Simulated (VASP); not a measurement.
# MgRh (R3m) in VASP: further runs, part 3 of 3

VASP 6.6.1.

## Step 4: Single point, LDA (shortest bond scaled by 0.76, level accurate)

Contents of INCAR:

```
PREC     = Accurate       # precision mode
ENCUT    = 520            # plane-wave cutoff, eV
EDIFF    = 1E-7           # SCF threshold, eV
ISMEAR   = -1             # smearing method
SIGMA    = 0.05           # smearing width, eV
LREAL    = False          # projectors in reciprocal space
LASPH    = True           # aspherical terms in the spheres
NELM     = 80             # most SCF steps
ALGO     = Normal         # electronic algorithm
ISIF     = 2              # what is computed and relaxed
LWAVE    = False          # write WAVECAR
LCHARG   = False          # write CHGCAR
NBANDS   = 16             # bands
```

Contents of KPOINTS:

```
regular mesh
0
Gamma
  10 10 10
```

Contents of POSCAR:

```
MgRh
1.0
    3.0992000000      0.0000000000      0.0000000000
    0.0000000000      3.0992000000      0.0000000000
    0.0000000000      0.0000000000      3.0992000000
Mg Rh
1 1
Direct
   -0.0600000000     -0.0600000000     -0.0600000000
    0.5600000000      0.5600000000      0.5600000000
```

Potentials or basis: VASP PAW LDA potentials, release 64 (Mg, Rh_pv).

Command:

```
$ cat potpaw_LDA.64/Mg/POTCAR potpaw_LDA.64/Rh_pv/POTCAR > POTCAR
$ mpirun -np 1 vasp_std > vasp.out
```

OUTCAR:

```text
PREC = Accurate
   ENCUT = 520
   EDIFF = 1E-7
   ISMEAR = -1
   LREAL = False
   LASPH = True
   NELM = 80
   ISIF = 2

 ion  position               nearest neighbor table
   1  0.940  0.940  0.940-   2 2.04   2 2.54   2 2.54   2 2.54   2 2.96   2 2.96   2 2.96   2 3.33

   2  0.560  0.560  0.560-   1 2.04   1 2.54   1 2.54   1 2.54   1 2.96   1 2.96   1 2.96   1 3.33

  LATTYP: Found a simple cubic cell.
 ALAT       =     3.0992000000

  Lattice vectors:

 A1 = (   3.0992000000,   0.0000000000,   0.0000000000)
 A2 = (   0.0000000000,   3.0992000000,   0.0000000000)
 A3 = (   0.0000000000,   0.0000000000,   3.0992000000)

Analysis of symmetry for initial positions (statically):
=====================================================================
 Subroutine PRICEL returns:
 Original cell was already a primitive cell.

 Routine SETGRP: Setting up the symmetry group for a
 simple cubic supercell.

 Subroutine GETGRP returns: Found  6 space group operations
 (whereof  6 operations were pure point group operations)
 out of a pool of 48 trial point group operations.

The static configuration has the point symmetry C_3v.

Analysis of symmetry for dynamics (positions and initial velocities):
=====================================================================
 Subroutine PRICEL returns:
 Original cell was already a primitive cell.

 Routine SETGRP: Setting up the symmetry group for a
 simple cubic supercell.

 Subroutine GETGRP returns: Found  6 space group operations
 (whereof  6 operations were pure point group operations)
 out of a pool of 48 trial point group operations.

The dynamic configuration has the point symmetry C_3v.

 Subroutine INISYM returns: Found  6 space group operations
 (whereof  6 operations are pure point group operations),
 and found     1 'primitive' translations

----------------------------------------------------------------------------------------

                                     Primitive cell

  volume of cell :      29.7679

  direct lattice vectors                    reciprocal lattice vectors
     3.099200000  0.000000000  0.000000000     0.322663913  0.000000000  0.000000000
     0.000000000  3.099200000  0.000000000     0.000000000  0.322663913  0.000000000
     0.000000000  0.000000000  3.099200000     0.000000000  0.000000000  0.322663913

  length of vectors
     3.099200000  3.099200000  3.099200000     0.322663913  0.322663913  0.322663913

  position of ions in fractional coordinates (direct lattice)
     0.940000000  0.940000000  0.940000000
     0.560000000  0.560000000  0.560000000

  ion indices of the primitive-cell ions
   primitive index   ion index
                 1           1
                 2           2

----------------------------------------------------------------------------------------

 KPOINTS: regular mesh

Automatic generation of k-mesh.
 Grid dimensions read from file:
 generate k-points for:   10   10   10

 Generating k-lattice:

  Cartesian coordinates                     Fractional coordinates (reciprocal lattice)
     0.032266391  0.000000000  0.000000000     0.100000000  0.000000000  0.000000000
     0.000000000  0.032266391  0.000000000     0.000000000  0.100000000  0.000000000
     0.000000000  0.000000000  0.032266391     0.000000000  0.000000000  0.100000000

  Length of vectors
     0.032266391  0.032266391  0.032266391

  Shift w.r.t. Gamma in fractional coordinates (k-lattice)
     0.000000000  0.000000000  0.000000000

 Subroutine IBZKPT returns following result:
 ===========================================

 Found    116 irreducible k-points:

 Following reciprocal coordinates:
            Coordinates               Weight
  0.000000  0.000000  0.000000      1.000000
  0.100000  0.000000  0.000000      6.000000
  0.200000  0.000000  0.000000      6.000000
  0.300000  0.000000  0.000000      6.000000
  0.400000  0.000000  0.000000      6.000000
  0.500000  0.000000  0.000000      3.000000
[... 16 lines left out ...]
  0.300000  0.300000  0.000000      6.000000
 -0.300000  0.300000  0.000000      6.000000
 [... further k-points ...]
   k-points           NKPTS =    116   k-points in BZ     NKDIM =    116   number of bands    NBANDS=     16
   number of dos      NEDOS =    301   number of ions     NIONS =      2
   total plane-waves  NPLWV =  13824
   dimension x,y,z NGX =    24 NGY =   24 NGZ =   24
   dimension x,y,z NGXF=    48 NGYF=   48 NGZF=   48
   ions per type =               1   1
   NGX,Y,Z   is equivalent  to a cutoff of  12.87, 12.87, 12.87 a.u.
   NGXF,Y,Z  is equivalent  to a cutoff of  25.75, 25.75, 25.75 a.u.
 SYSTEM =  unknown system
   PREC   = accura    normal or accurate (medium, high low for compatibility)
   ISTART =      0    job   : 0-new  1-cont  2-samecut
   ICHARG =      2    charge: 1-file 2-atom 10-const
   ISPIN  =      1    spin polarized calculation?
   LNONCOLLINEAR =      F non collinear calculations
   LSORBIT =      F    spin-orbit coupling
   LASPH  =      T    aspherical Exc in radial PAW
   ENCUT  =  520.0 eV  38.22 Ry    6.18 a.u.   5.76  5.76  5.76*2*pi/ulx,y,z
   NELM   =     80;   NELMIN=  2; NELMDL= -5     # of ELM steps
   EDIFF  = 0.1E-06   stopping-criterion for ELM
   LREAL  =      F    real-space projection
   EDIFFG = 0.1E-05   stopping-criterion for IOM
   NSW    =      0    number of steps for IOM
   IBRION =     -1    ionic relax: 0-MD 1-quasi-New 2-CG
   NFREE  =      0    steps in history (QN), initial steepest desc. (CG)
   ISIF   =      2    stress and relaxation
   ISYM   =      2    0-nonsym 1-usesym 2-fastsym
   POTIM  = 0.5000    time-step for ionic-motion
   TEBEG  =    0.0;   TEEND  =   0.0 temperature during run
   PSTRESS=    0.0 pullay stress
   NELECT =      17.0000    total number of electrons
   NUPDOWN=      -1.0000    fix difference up-down
   EMIN   =  10.00;   EMAX   =-10.00  energy-range for DOS
   EFERMI =   0.00;   METHOD = LEGACY
   ISMEAR =    -1;   SIGMA  =   0.05  broadening in eV -4-tet -1-fermi 0-gaus
   EFERMI_NEDOS =   21; number of points for ismear=-14 and -15
   IALGO  =     38    algorithm
   IMIX   =      4    mixing-type and parameters
     AMIX     =   0.40;   BMIX     =  1.00
     AMIX_MAG =   1.60;   BMIX_MAG =  1.00
  volume/ion in A,a.u.               =      14.88       100.44
  Fermi-wavevector in a.u.,A,eV,Ry     =   1.358235  2.566692 25.100054  1.844802
  Thomas-Fermi vector in A             =   2.485085
   LORBIT       =      0    0 simple, 1 ext, 2 COOP (PROOUT), +10 PAW based schemes
   GGA     = CA    functional components
   LHFCALC =     F    Hartree Fock is set to
   AEXX    =    0.0000 exact exchange contribution
   IVDW    =     0    specifies the selected vdW correction
   LEPSILON=     F    determine dielectric tensor
   LRPA    =     F    only Hartree local field effects (RPA)
 non-spin polarized calculation
  energy-cutoff  :      520.00
  volume of cell :       29.77
 maximum number of plane-waves:       840
   NGX = 11   NGY = 11   NGZ = 11

 number of electron      17.0000007 magnetization

 Free energy of the ion-electron system (eV)
  ---------------------------------------------------
  ext. energy  EPLUGINS =         0.00000000
  ---------------------------------------------------
  free energy    TOTEN  =        -9.88001705 eV

  energy without entropy =       -9.86968160  energy(sigma->0) =       -9.87484933

 E-fermi :   6.4127     XC(G=0): -11.8818

 val. band max:        6.4104253293   @ k =  -0.4000   0.4000   0.4000
 cond. band min:       6.4148911632   @ k =   0.5000   0.4000   0.4000
 fundamental gap:      0.0044658339
 Fermi energy:         6.4126573304

 k-point     1 :       0.0000    0.0000    0.0000
  band No.  band energies     occupation
      1     -38.5790      2.00000
      2     -38.4239      2.00000
      3     -38.4239      2.00000
      4      -0.3623      2.00000
      5       3.3428      2.00000
      6       3.3428      2.00000
[... 8 lines left out ...]
     15      21.2352      0.00000
     16      25.3195      0.00000
[... 419 lines left out ...]
 k-point    24 :      -0.3000    0.3000    0.0000
  band No.  band energies     occupation
      1     -38.6182      2.00000
      2     -38.4811      2.00000
      3     -38.4308      2.00000
      4       2.2886      2.00000
      5       3.5675      2.00000
      6       4.7534      2.00000
[... 8 lines left out ...]
     15      22.6200      0.00000
     16      23.7117      0.00000

 [... further k-points ...]

------------------------ aborting loop because EDIFF is reached ----------------------------------------

  FORCE on cell =-STRESS in cart. coord.  units (eV):
  Direction    XX          YY          ZZ          XY          YZ          ZX
  --------------------------------------------------------------------------------------
  -------------------------------------------------------------------------------------
  Total        2.6803548      2.6803548      2.6803548      3.2467887      3.2467887      3.2467887
  in kB      144.2626985    144.2626985    144.2626985    174.7494414    174.7494414    174.7494414
  external PRESSURE =     144.2626985 kB  Pullay stress =       0.0000000 kB

 VOLUME and BASIS-vectors are now :
 -----------------------------------------------------------------------------
  energy-cutoff  :      520.00
  volume of cell :       29.77
      direct lattice vectors                 reciprocal lattice vectors
     3.099200000  0.000000000  0.000000000     0.322663913  0.000000000  0.000000000
     0.000000000  3.099200000  0.000000000     0.000000000  0.322663913  0.000000000
     0.000000000  0.000000000  3.099200000     0.000000000  0.000000000  0.322663913

 POSITION                                       TOTAL-FORCE (eV/Angst)
 -----------------------------------------------------------------------------------
      2.91325      2.91325      2.91325         3.915798      3.915798      3.915798
      1.73555      1.73555      1.73555        -3.915798     -3.915798     -3.915798
 -----------------------------------------------------------------------------------
    total drift:                                0.000279      0.000279      0.000277

  FREE ENERGIE OF THE ION-ELECTRON SYSTEM (eV)
  ---------------------------------------------------
  free  energy   TOTEN  =        -9.8800170540 eV

  energy  without entropy=       -9.8696816020  energy(sigma->0) =       -9.87484933
```

Wall time 62 s (1 thread of AMD EPYC 7R43 (Zen 3), shared host); peak memory 0.14 GiB.

Results:

```yaml
Free_energy: -9.8800 eV
Pressure: 14.4 GPa
Largest_force: 6.782 eV/Å
```

Forces on the atoms (eV/Å):
```
Mg   3.916  3.916  3.916
Rh  -3.916 -3.916 -3.916
```

Stress tensor (GPa, compression positive):
```
14.43 17.47 17.47
17.47 14.43 17.47
17.47 17.47 14.43
```

Levels at points of the mesh, in eV from the Fermi level:
| k point | band 6 | band 7 | band 8 | band 9 | band 10 | band 11 | band 12 | band 13 |
| --- | --- | --- | --- | --- | --- | --- | --- | --- |
| (0.00, 0.00, 0.00) | -3.07 | -0.48 | -0.15 | -0.15 | 7.97 | 7.97 | 9.55 | 12.52 |
| (0.50, 0.00, 0.00) | -2.36 | -1.29 | -1.28 | -0.15 | 1.69 | 10.05 | 12.35 | 12.63 |
| (0.50, 0.50, 0.00) | -1.19 | -1.07 | 0.57 | 0.93 | 1.26 | 4.64 | 6.89 | 14.26 |
| (0.50, 0.50, 0.50) | -2.87 | 0.64 | 0.64 | 4.59 | 4.59 | 4.74 | 6.55 | 9.35 |

Caveat: the cell differs from its parent crystal (shortest bond scaled by 0.76, level accurate); forces of over 1 eV/Å act on the atoms, so gaps and moduli don't describe the material at rest.
